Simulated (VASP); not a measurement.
# Co (P6_3/mmc) in VASP: further runs

Runs on Co. Level: RPBE. Tasks: single point.

Program: VASP 6.6.1. These are calculated values, not measurements. Logs are shortened: lines on timing, memory, paths and dates and some standing lists are left out, and cuts for length are marked.

## Step 1: The cell of the first run

Symmetry: P6_3/mmc, No. 194, hexagonal system. Conventional cell: a = 2.445 Å, b = 2.445 Å, c = 3.939 Å, α = 90.00°, β = 90.00°, γ = 120.00°. Co (site symmetry -6m2) has 12 Co at 2.42 to 2.44 Å within 3.2 Å.

## Step 2: Single point, RPBE (10.19 Å³/atom)

INCAR

```
SYSTEM = Co
ALGO = Normal
EDIFF = 1E-6
ENCUT = 520
GGA = RP
ISIF = 2
ISMEAR = -1
LASPH = .True.
LCHARG = .False.
LREAL = .False.
LWAVE = .False.
NBANDS = 16
NELM = 60
PREC = Accurate
SIGMA = 0.1
```

KPOINTS

```
k-points
0
Gamma
  24 24 13
  0 0 0
```

POSCAR

```
Co
1.0
    2.4446111346      0.0000000000      0.0000000000
   -1.2223055673      2.1170953450      0.0000000000
    0.0000000000      0.0000000000      3.9387349345
Co
2
Direct
    0.3333333333      0.6666666667      0.2500000000
    0.6666666667      0.3333333333      0.7500000000
```

Potentials or basis: VASP PAW PBE potentials, release 64 (Co).

Launch:

```sh
> cat potpaw_PBE.64/Co/POTCAR > POTCAR
> mpirun -np 1 vasp_std > vasp.out
```

OUTCAR:

```text
SYSTEM = Co
   EDIFF = 1E-6
   ENCUT = 520
   GGA = RP
   ISIF = 2
   ISMEAR = -1
   LASPH = .True.
   LREAL = .False.
   NELM = 60
   PREC = Accurate

 ion  position               nearest neighbor table
   1  0.333  0.667  0.250-   2 2.42   2 2.42   2 2.42   2 2.42   2 2.42   2 2.42
   2  0.667  0.333  0.750-   1 2.42   1 2.42   1 2.42   1 2.42   1 2.42   1 2.42

  LATTYP: Found a hexagonal cell.
 ALAT       =     2.4446111346
 C/A-ratio  =     1.6111907856

  Lattice vectors:

 A1 = (   2.4446111346,   0.0000000000,   0.0000000000)
 A2 = (  -1.2223055673,   2.1170953450,   0.0000000000)
 A3 = (   0.0000000000,   0.0000000000,   3.9387349345)

Analysis of symmetry for initial positions (statically):
=====================================================================
 Subroutine PRICEL returns:
 Original cell was already a primitive cell.

 Routine SETGRP: Setting up the symmetry group for a
 hexagonal supercell.

 Subroutine GETGRP returns: Found 24 space group operations
 (whereof 12 operations were pure point group operations)
 out of a pool of 24 trial point group operations.

The static configuration has the point symmetry D_3d.
 The point group associated with its full space group is D_6h.

Analysis of symmetry for dynamics (positions and initial velocities):
=====================================================================
 Subroutine PRICEL returns:
 Original cell was already a primitive cell.

 Routine SETGRP: Setting up the symmetry group for a
 hexagonal supercell.

 Subroutine GETGRP returns: Found 24 space group operations
 (whereof 12 operations were pure point group operations)
 out of a pool of 24 trial point group operations.

The dynamic configuration has the point symmetry D_3d.
 The point group associated with its full space group is D_6h.

 Subroutine INISYM returns: Found 24 space group operations
 (whereof 12 operations are pure point group operations),
 and found     1 'primitive' translations

----------------------------------------------------------------------------------------

                                     Primitive cell

  volume of cell :      20.3848

  direct lattice vectors                    reciprocal lattice vectors
     2.444611135  0.000000000  0.000000000     0.409063015  0.236172642  0.000000000
    -1.222305567  2.117095345  0.000000000     0.000000000  0.472345283  0.000000000
     0.000000000  0.000000000  3.938734934     0.000000000  0.000000000  0.253888626

  length of vectors
     2.444611135  2.444611135  3.938734934     0.472345283  0.472345283  0.253888626

  position of ions in fractional coordinates (direct lattice)
     0.333333333  0.666666667  0.250000000
     0.666666667  0.333333333  0.750000000

  ion indices of the primitive-cell ions
   primitive index   ion index
                 1           1
                 2           2

----------------------------------------------------------------------------------------

 KPOINTS: k-points

Automatic generation of k-mesh.
 Grid dimensions read from file:
 generate k-points for:   24   24   13

 Generating k-lattice:

  Cartesian coordinates                     Fractional coordinates (reciprocal lattice)
     0.017044292  0.009840527  0.000000000     0.041666667  0.000000000  0.000000000
     0.000000000  0.019681053  0.000000000     0.000000000  0.041666667  0.000000000
     0.000000000  0.000000000  0.019529894     0.000000000  0.000000000  0.076923077

  Length of vectors
     0.019681053  0.019681053  0.019529894

  Shift w.r.t. Gamma in fractional coordinates (k-lattice)
     0.000000000  0.000000000  0.000000000

 Subroutine IBZKPT returns following result:
 ===========================================

 Found    427 irreducible k-points:

 Following reciprocal coordinates:
            Coordinates               Weight
  0.000000  0.000000  0.000000      1.000000
  0.041667 -0.000000  0.000000      6.000000
  0.083333 -0.000000  0.000000      6.000000
  0.125000 -0.000000  0.000000      6.000000
  0.166667 -0.000000  0.000000      6.000000
  0.208333 -0.000000  0.000000      6.000000
[... 16 lines left out ...]
  0.416667  0.041667  0.000000     12.000000
  0.458333  0.041667  0.000000     12.000000
 [... further k-points ...]
   k-points           NKPTS =    427   k-points in BZ     NKDIM =    427   number of bands    NBANDS=     16
   number of dos      NEDOS =    301   number of ions     NIONS =      2
   total plane-waves  NPLWV =   9720
   dimension x,y,z NGX =    18 NGY =   18 NGZ =   30
   dimension x,y,z NGXF=    36 NGYF=   36 NGZF=   60
   ions per type =               2
   NGX,Y,Z   is equivalent  to a cutoff of  12.24, 12.24, 12.66 a.u.
   NGXF,Y,Z  is equivalent  to a cutoff of  24.48, 24.48, 25.32 a.u.
 SYSTEM =  Co
   PREC   = accura    normal or accurate (medium, high low for compatibility)
   ISTART =      0    job   : 0-new  1-cont  2-samecut
   ICHARG =      2    charge: 1-file 2-atom 10-const
   ISPIN  =      1    spin polarized calculation?
   LNONCOLLINEAR =      F non collinear calculations
   LSORBIT =      F    spin-orbit coupling
   LASPH  =      T    aspherical Exc in radial PAW
   ENCUT  =  520.0 eV  38.22 Ry    6.18 a.u.   4.55  4.55  7.32*2*pi/ulx,y,z
   NELM   =     60;   NELMIN=  2; NELMDL= -5     # of ELM steps
   EDIFF  = 0.1E-05   stopping-criterion for ELM
   LREAL  =      F    real-space projection
[... 7 lines left out ...]
   TEBEG  =    0.0;   TEEND  =   0.0 temperature during run
   PSTRESS=    0.0 pullay stress
   NELECT =      18.0000    total number of electrons
   NUPDOWN=      -1.0000    fix difference up-down
   EMIN   =  10.00;   EMAX   =-10.00  energy-range for DOS
   EFERMI =   0.00;   METHOD = LEGACY
   ISMEAR =    -1;   SIGMA  =   0.10  broadening in eV -4-tet -1-fermi 0-gaus
   EFERMI_NEDOS =   21; number of points for ismear=-14 and -15
   IALGO  =     38    algorithm
   IMIX   =      4    mixing-type and parameters
     AMIX     =   0.40;   BMIX     =  1.00
     AMIX_MAG =   1.60;   BMIX_MAG =  1.00
  volume/ion in A,a.u.               =      10.19        68.78
  Fermi-wavevector in a.u.,A,eV,Ry     =   1.570592  2.967988 33.562292  2.466759
  Thomas-Fermi vector in A             =   2.672302
   LORBIT       =      0    0 simple, 1 ext, 2 COOP (PROOUT), +10 PAW based schemes
   GGA     = RP    functional components
   LHFCALC =     F    Hartree Fock is set to
   AEXX    =    0.0000 exact exchange contribution
   IVDW    =     0    specifies the selected vdW correction
   LEPSILON=     F    determine dielectric tensor
   LRPA    =     F    only Hartree local field effects (RPA)
 non-spin polarized calculation
  energy-cutoff  :      520.00
  volume of cell :       20.38
 maximum number of plane-waves:       569
   NGX =  9   NGY =  9   NGZ = 15

 number of electron      17.9999976 magnetization

 Free energy of the ion-electron system (eV)
  ---------------------------------------------------
  ext. energy  EPLUGINS =         0.00000000
  ---------------------------------------------------
  free energy    TOTEN  =       -12.58975798 eV

  energy without entropy =      -12.41299244  energy(sigma->0) =      -12.50137521

 E-fermi :  11.2463     XC(G=0): -13.6871

 val. band max:       11.2462373263   @ k =   0.2917   0.2083   0.1538
 cond. band min:      11.2493941625   @ k =   0.3750   0.1250   0.0000
 fundamental gap:      0.0031568363
 Fermi energy:        11.2463168653

 k-point     1 :       0.0000    0.0000    0.0000
  band No.  band energies     occupation
      1       2.0181      2.00000
      2       6.2906      2.00000
      3       9.3113      2.00000
      4       9.3314      2.00000
      5       9.3314      2.00000
      6       9.7053      2.00000
[... 8 lines left out ...]
     15      36.9867      0.00000
     16      37.1258      0.00000

 k-point     2 :       0.0417   -0.0000    0.0000
  band No.  band energies     occupation
      1       2.0822      2.00000
      2       6.3322      2.00000
      3       9.1959      2.00000
      4       9.3638      2.00000
      5       9.4356      2.00000
      6       9.6875      2.00000
[... 8 lines left out ...]
     15      35.6115      0.00000
     16      36.1736      0.00000

 k-point     3 :       0.0833   -0.0000    0.0000
  band No.  band energies     occupation
      1       2.2729      2.00000
      2       6.4524      2.00000
      3       9.0506      2.00000
      4       9.4599      2.00000
      5       9.5412      2.00000
      6       9.6475      2.00000
[... 8 lines left out ...]
     15      34.5413      0.00000
     16      34.8554      0.00000

 k-point     4 :       0.1250   -0.0000    0.0000
  band No.  band energies     occupation
      1       2.5853      2.00000
      2       6.6366      2.00000
      3       8.8853      2.00000
      4       9.3715      2.00000
      5       9.5280      2.00000
      6       9.6155      2.00000
[... 8 lines left out ...]
     15      33.5677      0.00000
     16      33.9742      0.00000
[... 324 lines left out ...]
 k-point    22 :       0.3750    0.0417    0.0000
  band No.  band energies     occupation
      1       6.2008      2.00000
      2       7.0251      2.00000
      3       7.2640      2.00000
      4       8.6267      2.00000
      5       9.1840      2.00000
      6       9.4408      2.00000
[... 8 lines left out ...]
     15      26.8966      0.00000
     16      27.0029      0.00000

 k-point    23 :       0.4167    0.0417    0.0000
  band No.  band energies     occupation
      1       6.5178      2.00000
      2       6.9221      2.00000
      3       7.1531      2.00000
      4       8.7918      2.00000
      5       9.1414      2.00000
      6       9.3807      2.00000
[... 8 lines left out ...]
     15      25.8152      0.00000
     16      26.4328      0.00000

 k-point    24 :       0.4583    0.0417    0.0000
  band No.  band energies     occupation
      1       6.6997      2.00000
      2       6.8297      2.00000
      3       7.0978      2.00000
      4       8.9096      2.00000
      5       9.1203      2.00000
      6       9.3490      2.00000
[... 8 lines left out ...]
     15      24.9782      0.00000
     16      26.0722      0.00000

 [... further k-points ...]

------------------------ aborting loop because EDIFF is reached ----------------------------------------

  FORCE on cell =-STRESS in cart. coord.  units (eV):
  Direction    XX          YY          ZZ          XY          YZ          ZX
  --------------------------------------------------------------------------------------
  -------------------------------------------------------------------------------------
  Total        1.2201558      1.2201558      1.2323391     -0.0000000     -0.0000000     -0.0000000
  in kB       95.9000685     95.9000685     96.8576300     -0.0000000     -0.0000000     -0.0000000
  external PRESSURE =      96.2192557 kB  Pullay stress =       0.0000000 kB

 VOLUME and BASIS-vectors are now :
 -----------------------------------------------------------------------------
  energy-cutoff  :      520.00
  volume of cell :       20.38
      direct lattice vectors                 reciprocal lattice vectors
     2.444611135  0.000000000  0.000000000     0.409063015  0.236172642  0.000000000
    -1.222305567  2.117095345  0.000000000     0.000000000  0.472345283  0.000000000
     0.000000000  0.000000000  3.938734934     0.000000000  0.000000000  0.253888626

 POSITION                                       TOTAL-FORCE (eV/Angst)
 -----------------------------------------------------------------------------------
     -0.00000      1.41140      0.98468         0.000000      0.000000      0.000000
      1.22231      0.70570      2.95405        -0.000000     -0.000000      0.000000
 -----------------------------------------------------------------------------------
    total drift:                               -0.000000      0.000000     -0.000000

  FREE ENERGIE OF THE ION-ELECTRON SYSTEM (eV)
  ---------------------------------------------------
  free  energy   TOTEN  =       -12.5897579801 eV

  energy  without entropy=      -12.4129924364  energy(sigma->0) =      -12.50137521
```

It took 49 s on 1 thread of Intel Xeon 6975P-C (Granite Rapids), shared host; peak memory 0.23 GiB.

What came out:

```
Free energy            : -12.5898 eV
Pressure               : 9.6 GPa
Band gap on the k mesh : zero (bands 9 and 10 overlap by 1.57 eV)
```

Stress tensor (GPa, compression positive):
```
9.59 0.00 0.00
0.00 9.59 0.00
0.00 0.00 9.69
```

Levels at points of the mesh, in eV from the Fermi level:
```tsv
k point	band 6	band 7	band 8	band 9	band 10	band 11	band 12	band 13
(0.00, 0.00, 0.00)	-1.54	-1.54	-1.16	-1.16	-0.06	0.11	0.11	7.47
(0.50, 0.00, 0.00)	-1.89	-1.49	0.26	0.38	0.44	2.01	4.09	10.45
```

Caveat: the cell stands under pressure; the PAW data sets were made with another functional, which shifts forces and pressure a little; the run has no spin polarisation. Spin polarisation is off, so any magnetic state and its effect on volume and gap are missing.

## Step 3: Single point, RPBE

This run uses another cell than the first one, of 10.62 Å³/atom.

INCAR

```
PREC     = Accurate       # precision mode
ENCUT    = 520            # plane-wave cutoff, eV
EDIFF    = 1E-7           # SCF threshold, eV
ISMEAR   = -1             # smearing method
SIGMA    = 0.1            # smearing width, eV
LREAL    = False          # projectors in reciprocal space
LASPH    = True           # aspherical terms in the spheres
NELM     = 60             # most SCF steps
ALGO     = Normal         # electronic algorithm
ISIF     = 2              # what is computed and relaxed
LWAVE    = False          # write WAVECAR
LCHARG   = True           # write CHGCAR
GGA      = RP             # functional
LELF     = True           # ELF
LVHAR    = True         
NBANDS   = 16             # bands
```

KPOINTS

```
Automatic mesh
0
Gamma
  24 24 13
```

POSCAR

```
Co
1.0
    2.4781031202      0.0000000000      0.0000000000
   -1.2390515601      2.1461002553      0.0000000000
    0.0000000000      0.0000000000      3.9926969131
Co
2
Direct
    0.3333333333      0.6666666667      0.2500000000
    0.6666666667      0.3333333333      0.7500000000
```

Potentials or basis: VASP PAW PBE potentials, release 64 (Co).

Launch:

```sh
> cat potpaw_PBE.64/Co/POTCAR > POTCAR
> mpirun -np 1 vasp_std > vasp.out
```

It took 54 s on 1 thread of Intel Xeon 6975P-C (Granite Rapids), shared host; peak memory 0.23 GiB.

Results (log left out):

```yaml
Free_energy: -12.6125 eV
Pressure: -0.5 GPa
Band_gap_on_the_k_mesh: zero (bands 9 and 10 overlap by 1.47 eV)
```

Stress tensor (GPa, compression positive):
```
-0.49  0.00  0.00
 0.00 -0.49  0.00
 0.00  0.00 -0.62
```

Levels at points of the mesh, in eV from the Fermi level:
```csv
k point,band 5,band 6,band 7,band 8,band 9,band 10,band 11,band 12,band 13,band 14
"(0.00, 0.00, 0.00)",-1.80,-1.45,-1.45,-1.09,-1.09,-0.01,0.11,0.11,7.13,22.02
"(0.50, 0.00, 0.00)",-1.99,-1.78,-1.40,0.25,0.36,0.41,1.93,3.91,10.14,10.84
```

Caveat: the PAW data sets were made with another functional, which shifts forces and pressure a little; the run has no spin polarisation.

## Step 4: Single point, RPBE (11.04 Å³/atom)

This run uses another cell than the first one, of 11.04 Å³/atom.

INCAR

```
PREC = Accurate
ENCUT = 520
EDIFF = 1E-6
ISMEAR = -1
SIGMA = 0.1
LREAL = False
LASPH = True
NELM = 80
ALGO = Normal
ISIF = 2
LWAVE = False
LCHARG = False
GGA = RP
NBANDS = 16
```

KPOINTS

```
regular mesh
0
Gamma
  24 24 13
```

POSCAR

```
Co
1.0
    2.5107134799      0.0000000000      0.0000000000
   -1.2553567399      2.1743416552      0.0000000000
    0.0000000000      0.0000000000      4.0452384241
Co
2
Direct
    0.3333333333      0.6666666667      0.2500000000
    0.6666666667      0.3333333333      0.7500000000
```

Launch:

```sh
> cat potpaw_PBE.64/Co/POTCAR > POTCAR
> mpirun -np 1 vasp_std > vasp.out
```

It took 52 s on 1 thread of Intel Xeon 6975P-C (Granite Rapids), shared host; peak memory 0.24 GiB.

The run converged. Its results:

| Item | Value |
| --- | --- |
| Free energy | -12.5877 eV |
| Pressure | -8.4 GPa |
| Band gap on the k mesh | zero (bands 9 and 10 overlap by 1.38 eV) |

Stress tensor (GPa, compression positive):
```
-8.34  0.00  0.00
 0.00 -8.34  0.00
 0.00  0.00 -8.66
```

Levels at points of the mesh, in eV from the Fermi level:
```tsv
k point	band 5	band 6	band 7	band 8	band 9	band 10	band 11	band 12	band 13	band 14
(0.00, 0.00, 0.00)	-1.69	-1.36	-1.36	-1.03	-1.03	0.04	0.10	0.10	6.82	21.71
(0.50, 0.00, 0.00)	-1.87	-1.68	-1.32	0.23	0.34	0.39	1.85	3.75	9.86	10.51
```

Caveat: the cell stands under tension; the PAW data sets were made with another functional, which shifts forces and pressure a little; the run has no spin polarisation. Spin polarisation is off, so any magnetic state and its effect on volume and gap are missing.

[end of part 1 of 2]
